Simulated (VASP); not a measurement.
# Ti3Al (P6_3/mmc) in VASP: further runs

Runs on Ti3Al. Level: PBE+D3(BJ). Tasks: single point.

All numbers are computed with VASP 6.6.1; they aren't measurements. Logs are shortened: lines on timing, memory, paths and dates and some standing lists are left out, and cuts for length are marked.

### 1 The cell of the first run

The structure is hexagonal, space group P6_3/mmc (No. 194). The conventional cell has a = 5.768 Å, b = 5.768 Å, c = 4.642 Å, α = 90.00°, β = 90.00°, γ = 120.00°. Ti (site symmetry mm2) has 4 Al at 2.85 to 2.88 Å and 8 Ti at 2.86 to 2.89 Å within 3.8 Å. Al (site symmetry -6m2) has 12 Ti at 2.85 to 2.88 Å within 3.8 Å.

### 2 Single point, PBE+D3(BJ)

Contents of INCAR:

```
ALGO = Fast ; EDIFF = 1E-6
ENCUT = 520 ; GGA = PE
ISIF = 2 ; ISMEAR = 0
IVDW = 12 ; LASPH = True
LCHARG = False ; LREAL = False
LWAVE = False ; NBANDS = 49
NELM = 80 ; PREC = Accurate
SIGMA = 0.1
```

Contents of KPOINTS:

```
k-points
0
Gamma
  6 6 4
```

Contents of POSCAR:

```
Ti3Al
1.0
    5.7680300000      0.0000000000      0.0000000000
   -2.8840150000      4.9952605100      0.0000000000
    0.0000000000      0.0000000000      4.6424100000
Ti Al
6 2
Direct
    0.8330000000      0.6660000000      0.2500000000
    0.1670000000      0.8330000000      0.7500000000
    0.3340000000      0.1670000000      0.2500000000
    0.1670000000      0.3340000000      0.7500000000
    0.8330000000      0.1670000000      0.2500000000
    0.6660000000      0.8330000000      0.7500000000
    0.3333333300      0.6666666700      0.2500000000
    0.6666666700      0.3333333300      0.7500000000
```

Potentials or basis: VASP PAW PBE potentials, release 64 (Ti_sv, Al).

Command:

```bash
$ cat potpaw_PBE.64/Ti_sv/POTCAR potpaw_PBE.64/Al/POTCAR > POTCAR
$ mpirun -np 1 vasp_std > vasp.out
```

OUTCAR:

```text
EDIFF = 1E-6
   ENCUT = 520
   GGA = PE
   ISIF = 2
   ISMEAR = 0
   IVDW = 12
   LASPH = True
   LREAL = False
   NELM = 80
   PREC = Accurate
 IVDW          = 12

 ion  position               nearest neighbor table
   1  0.833  0.666  0.250-   8 2.85   8 2.85   2 2.86   2 2.86   6 2.86   6 2.86   5 2.88   3 2.88
                             7 2.88   7 2.88   5 2.89   3 2.89
   2  0.167  0.833  0.750-   7 2.85   7 2.85   1 2.86   1 2.86   3 2.86   3 2.86   6 2.88   4 2.88
                             8 2.88   8 2.88   6 2.89   4 2.89
   3  0.334  0.167  0.250-   8 2.85   8 2.85   4 2.86   4 2.86   2 2.86   2 2.86   5 2.88   1 2.88
                             7 2.88   7 2.88   5 2.89   1 2.89
   4  0.167  0.334  0.750-   7 2.85   7 2.85   3 2.86   3 2.86   5 2.86   5 2.86   2 2.88   6 2.88
                             8 2.88   8 2.88   2 2.89   6 2.89
   5  0.833  0.167  0.250-   8 2.85   8 2.85   4 2.86   4 2.86   6 2.86   6 2.86   3 2.88   1 2.88
                             7 2.88   7 2.88   3 2.89   1 2.89
   6  0.666  0.833  0.750-   7 2.85   7 2.85   1 2.86   1 2.86   5 2.86   5 2.86   2 2.88   4 2.88
                             8 2.88   8 2.88   2 2.89   4 2.89
   7  0.333  0.667  0.250-   2 2.85   2 2.85   6 2.85   6 2.85   4 2.85   4 2.85   1 2.88   3 2.88
                             5 2.88   5 2.88   1 2.88   3 2.88
   8  0.667  0.333  0.750-   5 2.85   5 2.85   3 2.85   3 2.85   1 2.85   1 2.85   4 2.88   6 2.88
                             2 2.88   2 2.88   4 2.88   6 2.88

  LATTYP: Found a hexagonal cell.
 ALAT       =     5.7680300000
 C/A-ratio  =     0.8048519165

  Lattice vectors:

 A1 = (   5.7680300000,   0.0000000000,   0.0000000000)
 A2 = (  -2.8840150000,   4.9952605100,   0.0000000000)
 A3 = (   0.0000000000,   0.0000000000,   4.6424100000)

Analysis of symmetry for initial positions (statically):
=====================================================================
 Subroutine PRICEL returns:
 Original cell was already a primitive cell.

 Routine SETGRP: Setting up the symmetry group for a
 hexagonal supercell.

 Subroutine GETGRP returns: Found 24 space group operations
 (whereof 12 operations were pure point group operations)
 out of a pool of 24 trial point group operations.

The static configuration has the point symmetry D_3d.
 The point group associated with its full space group is D_6h.

Analysis of symmetry for dynamics (positions and initial velocities):
=====================================================================
 Subroutine PRICEL returns:
 Original cell was already a primitive cell.

 Routine SETGRP: Setting up the symmetry group for a
 hexagonal supercell.

 Subroutine GETGRP returns: Found 24 space group operations
 (whereof 12 operations were pure point group operations)
 out of a pool of 24 trial point group operations.

The dynamic configuration has the point symmetry D_3d.
 The point group associated with its full space group is D_6h.

 Subroutine INISYM returns: Found 24 space group operations
 (whereof 12 operations are pure point group operations),
 and found     1 'primitive' translations

----------------------------------------------------------------------------------------

                                     Primitive cell

  volume of cell :     133.7609

  direct lattice vectors                    reciprocal lattice vectors
     5.768030000  0.000000000  0.000000000     0.173369417  0.100094880  0.000000000
    -2.884015000  4.995260510  0.000000000     0.000000000  0.200189759  0.000000000
     0.000000000  0.000000000  4.642410000     0.000000000  0.000000000  0.215405361

  length of vectors
     5.768030000  5.768030000  4.642410000     0.200189759  0.200189759  0.215405361

  position of ions in fractional coordinates (direct lattice)
     0.833000000  0.666000000  0.250000000
     0.167000000  0.833000000  0.750000000
     0.334000000  0.167000000  0.250000000
     0.167000000  0.334000000  0.750000000
     0.833000000  0.167000000  0.250000000
     0.666000000  0.833000000  0.750000000
     0.333333330  0.666666670  0.250000000
     0.666666670  0.333333330  0.750000000

  ion indices of the primitive-cell ions
   primitive index   ion index
                 1           1
                 2           2
                 3           3
                 4           4
                 5           5
                 6           6
                 7           7
                 8           8

----------------------------------------------------------------------------------------

 KPOINTS: k-points

Automatic generation of k-mesh.
 Grid dimensions read from file:
 generate k-points for:    6    6    4

 Generating k-lattice:

  Cartesian coordinates                     Fractional coordinates (reciprocal lattice)
     0.028894903  0.016682480  0.000000000     0.166666667  0.000000000  0.000000000
     0.000000000  0.033364960  0.000000000     0.000000000  0.166666667  0.000000000
     0.000000000  0.000000000  0.053851340     0.000000000  0.000000000  0.250000000

  Length of vectors
     0.033364960  0.033364960  0.053851340

  Shift w.r.t. Gamma in fractional coordinates (k-lattice)
     0.000000000  0.000000000  0.000000000

 Subroutine IBZKPT returns following result:
 ===========================================

 Found     21 irreducible k-points:

 Following reciprocal coordinates:
            Coordinates               Weight
  0.000000  0.000000  0.000000      1.000000
  0.166667 -0.000000  0.000000      6.000000
  0.333333 -0.000000  0.000000      6.000000
  0.500000 -0.000000  0.000000      3.000000
  0.166667  0.166667  0.000000      6.000000
  0.333333  0.166667  0.000000     12.000000
[... 13 lines left out ...]
  0.333333  0.166667  0.500000     12.000000
  0.333333  0.333333  0.500000      2.000000
   k-points           NKPTS =     21   k-points in BZ     NKDIM =     21   number of bands    NBANDS=     49
   number of dos      NEDOS =    301   number of ions     NIONS =      8
   total plane-waves  NPLWV =  82944
   dimension x,y,z NGX =    48 NGY =   48 NGZ =   36
   dimension x,y,z NGXF=    96 NGYF=   96 NGZF=   72
   ions per type =               6   2
   NGX,Y,Z   is equivalent  to a cutoff of  13.83, 13.83, 12.89 a.u.
   NGXF,Y,Z  is equivalent  to a cutoff of  27.67, 27.67, 25.78 a.u.
 SYSTEM =  unknown system
   PREC   = accura    normal or accurate (medium, high low for compatibility)
   ISTART =      0    job   : 0-new  1-cont  2-samecut
   ICHARG =      2    charge: 1-file 2-atom 10-const
   ISPIN  =      1    spin polarized calculation?
   LNONCOLLINEAR =      F non collinear calculations
   LSORBIT =      F    spin-orbit coupling
   LASPH  =      T    aspherical Exc in radial PAW
   ENCUT  =  520.0 eV  38.22 Ry    6.18 a.u.  10.72 10.72  8.63*2*pi/ulx,y,z
   NELM   =     80;   NELMIN=  2; NELMDL= -5     # of ELM steps
   EDIFF  = 0.1E-05   stopping-criterion for ELM
   LREAL  =      F    real-space projection
   EDIFFG = 0.1E-04   stopping-criterion for IOM
   NSW    =      0    number of steps for IOM
   IBRION =     -1    ionic relax: 0-MD 1-quasi-New 2-CG
   NFREE  =      0    steps in history (QN), initial steepest desc. (CG)
   ISIF   =      2    stress and relaxation
   ISYM   =      2    0-nonsym 1-usesym 2-fastsym
   POTIM  = 0.5000    time-step for ionic-motion
   TEBEG  =    0.0;   TEEND  =   0.0 temperature during run
   PSTRESS=    0.0 pullay stress
   NELECT =      78.0000    total number of electrons
   NUPDOWN=      -1.0000    fix difference up-down
   EMIN   =  10.00;   EMAX   =-10.00  energy-range for DOS
   EFERMI =   0.00;   METHOD = LEGACY
   ISMEAR =     0;   SIGMA  =   0.10  broadening in eV -4-tet -1-fermi 0-gaus
   EFERMI_NEDOS =   21; number of points for ismear=-14 and -15
   IALGO  =     68    algorithm
   IMIX   =      4    mixing-type and parameters
     AMIX     =   0.40;   BMIX     =  1.00
     AMIX_MAG =   1.60;   BMIX_MAG =  1.00
  volume/ion in A,a.u.               =      16.72       112.83
  Fermi-wavevector in a.u.,A,eV,Ry     =   1.367718  2.584613 25.451783  1.870653
  Thomas-Fermi vector in A             =   2.493746
   LORBIT       =      0    0 simple, 1 ext, 2 COOP (PROOUT), +10 PAW based schemes
   GGA     = PE    functional components
   LHFCALC =     F    Hartree Fock is set to
   AEXX    =    0.0000 exact exchange contribution
   IVDW    =    12    specifies the selected vdW correction
   LEPSILON=     F    determine dielectric tensor
   LRPA    =     F    only Hartree local field effects (RPA)
 non-spin polarized calculation
 RMM-DIIS sequential band-by-band and
 Gauss-broadening in eV      SIGMA  =   0.10
  energy-cutoff  :      520.00
  volume of cell :      133.76
 maximum number of plane-waves:      3641
 NGX is ok and might be reduce to    48

 number of electron      78.0000006 magnetization

 Free energy of the ion-electron system (eV)
  ---------------------------------------------------
  ext. energy  EPLUGINS =         0.00000000
  ---------------------------------------------------
  free energy    TOTEN  =       -56.72922068 eV

  energy without entropy =      -56.69196008  energy(sigma->0) =      -56.71059038

 E-fermi :   8.1646     XC(G=0): -11.2953

 val. band max:        8.1577152060   @ k =   0.1667   0.1667   0.5000
 cond. band min:       8.1683111534   @ k =   0.0000   0.0000   0.5000
 fundamental gap:      0.0105959474
 Fermi energy:         8.1645512192

 k-point     1 :       0.0000    0.0000    0.0000
  band No.  band energies     occupation
      1     -48.4273      2.00000
      2     -48.3350      2.00000
      3     -48.3350      2.00000
      4     -48.3275      2.00000
      5     -48.2868      2.00000
      6     -48.2868      2.00000
[... 41 lines left out ...]
     48      10.3965      0.00000
     49      10.5206      0.00000

 k-point     2 :       0.1667   -0.0000    0.0000
  band No.  band energies     occupation
      1     -48.4222      2.00000
      2     -48.3407      2.00000
      3     -48.3351      2.00000
      4     -48.3255      2.00000
      5     -48.2883      2.00000
      6     -48.2867      2.00000
[... 980 lines left out ...]
 k-point    21 :       0.3333    0.3333    0.5000
  band No.  band energies     occupation
      1     -48.3451      2.00000
      2     -48.3451      2.00000
      3     -48.3436      2.00000
      4     -48.3436      2.00000
      5     -48.3109      2.00000
      6     -48.3109      2.00000
[... 41 lines left out ...]
     48       9.8196      0.00000
     49      10.0462      0.00000

------------------------ aborting loop because EDIFF is reached ----------------------------------------

 Edisp (eV)   -4.34678

 E8    (eV) :    -2.0401

  FORCE on cell =-STRESS in cart. coord.  units (eV):
  Direction    XX          YY          ZZ          XY          YZ          ZX
  --------------------------------------------------------------------------------------
  -------------------------------------------------------------------------------------
  Total      -4.84518    -4.84518    -4.43374    -0.00000     0.00000     0.00000
  in kB     -58.03512   -58.03512   -53.10695    -0.00000     0.00000     0.00000
  external pressure =      -56.39 kB  Pullay stress =        0.00 kB

 VOLUME and BASIS-vectors are now :
 -----------------------------------------------------------------------------
  energy-cutoff  :      520.00
  volume of cell :      133.76
      direct lattice vectors                 reciprocal lattice vectors
     5.768030000  0.000000000  0.000000000     0.173369417  0.100094880  0.000000000
    -2.884015000  4.995260510  0.000000000     0.000000000  0.200189759  0.000000000
     0.000000000  0.000000000  4.642410000     0.000000000  0.000000000  0.215405361

 POSITION                                       TOTAL-FORCE (eV/Angst)
 -----------------------------------------------------------------------------------
      2.88402      3.32684      1.16060         0.000000     -0.296083      0.000000
     -1.43912      4.16105      3.48181         0.256416     -0.148042      0.000000
      1.44489      0.83421      1.16060         0.256416      0.148042      0.000000
      0.00000      1.66842      3.48181        -0.000000      0.296083     -0.000000
      4.32314      0.83421      1.16060        -0.256416      0.148042      0.000000
      1.43912      4.16105      3.48181        -0.256416     -0.148042      0.000000
     -0.00000      3.33017      1.16060        -0.000000     -0.000000      0.000000
      2.88402      1.66509      3.48181         0.000000     -0.000000      0.000000
 -----------------------------------------------------------------------------------
    total drift:                               -0.000050      0.000029     -0.000000

  FREE ENERGIE OF THE ION-ELECTRON SYSTEM (eV)
  ---------------------------------------------------
  free  energy   TOTEN  =       -61.0760004612 eV

  energy  without entropy=      -61.0387398651  energy(sigma->0) =      -61.05737016
```

Wall time 8.3 min (1 thread of Intel Xeon Platinum 8259CL at 2.50GHz (Skylake/Cascade Lake), shared host); peak memory 0.33 GiB.

What came out:

* Free energy: -61.0760 eV
* Pressure: -5.6 GPa
* Largest force: 0.296 eV/Å
* Band gap on the k mesh: zero (bands 39 and 40 overlap by 0.12 eV)
* Dispersion energy per atom: -0.543 eV

Forces in eV/Å, atoms in the order of the input:
```
Ti   0.000 -0.296  0.000
Ti   0.256 -0.148  0.000
Ti   0.256  0.148  0.000
Ti   0.000  0.296  0.000
Ti  -0.256  0.148  0.000
Ti  -0.256 -0.148  0.000
Al   0.000  0.000  0.000
Al   0.000  0.000  0.000
```

Levels at points of the mesh, in eV from the Fermi level:
```
           k point  band 37  band 38  band 39  band 40  band 41  band 42
(0.00, 0.00, 0.00)    -0.83    -0.34    -0.26    -0.04     0.74     0.77
(0.50, 0.00, 0.00)    -0.45    -0.33    -0.31     0.61     0.69     0.73
(0.00, 0.00, 0.50)    -0.50    -0.50     0.00     0.00     0.47     0.47
(0.50, 0.00, 0.50)    -0.17    -0.17     0.07     0.07     0.30     0.30
```

Caveat: the cell stands under tension.

[end of part 1 of 2]

The gap in the log of VASP goes by the Fermi energy; the results here count the filled bands.